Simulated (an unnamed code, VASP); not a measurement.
**TiO2 in VASP and in the unnamed code**

```
Ti O
1.0
     2.92700    0.00000    0.00000
    -1.46350    2.53486    0.00000
     0.00000    0.00000   32.00000
Ti O
1 2
Direct
  0.00000 0.00000 0.50000
  0.33333 0.66667 0.52963
  0.66667 0.33333 0.47037
```

Alike in both runs: task single point; functional PBE; dispersion D3(BJ); k mesh 9 × 9 × 1; occupations gaussian, width 0.02 eV; no spin polarisation.

```csv
,VASP,unnamed code
version,VASP 6.6.1,unnamed code
potentials or method,"VASP PAW PBE potentials, release 64 (Ti_sv, O), cutoff 520 eV","scalar-relativistic, plane waves, PAW"
valence electrons in the cell,24,24
```

VASP gave:

```
gap on the k mesh at the Fermi level (eV) : 2.92
least direct gap on the mesh (eV)         : 3.04
rms of the force components (eV/Å)        : 0.459
```

**Question.** Estimate the unnamed code's values.

**Answer.** gap on the k mesh at the Fermi level (eV): 2.95; least direct gap on the mesh (eV): 3.06; rms of the force components (eV/Å): 0.429.

Atom by atom the forces differ by 0.030 eV/Å (rms over components).

How long it took:

|  | VASP | unnamed code |
| --- | --- | --- |
| wall time | not given | 2.2 s |
| run on | 1 core | 1 thread |
| processor | Intel Xeon 6975P-C (Granite Rapids) | Intel Xeon 6975P-C (Granite Rapids) |
| launch command | `mpirun -np 1 vasp_std > vasp.out` | `dft run input.yaml --threads 1 --pin off --max-ram 3072MiB --backend cpu --events-out ev --progress --plain --runs-dir out` |

Each time is that of a single run on a shared host, so it is rough. A run may also have computed things that aren't shown. The unnamed code was a development build.
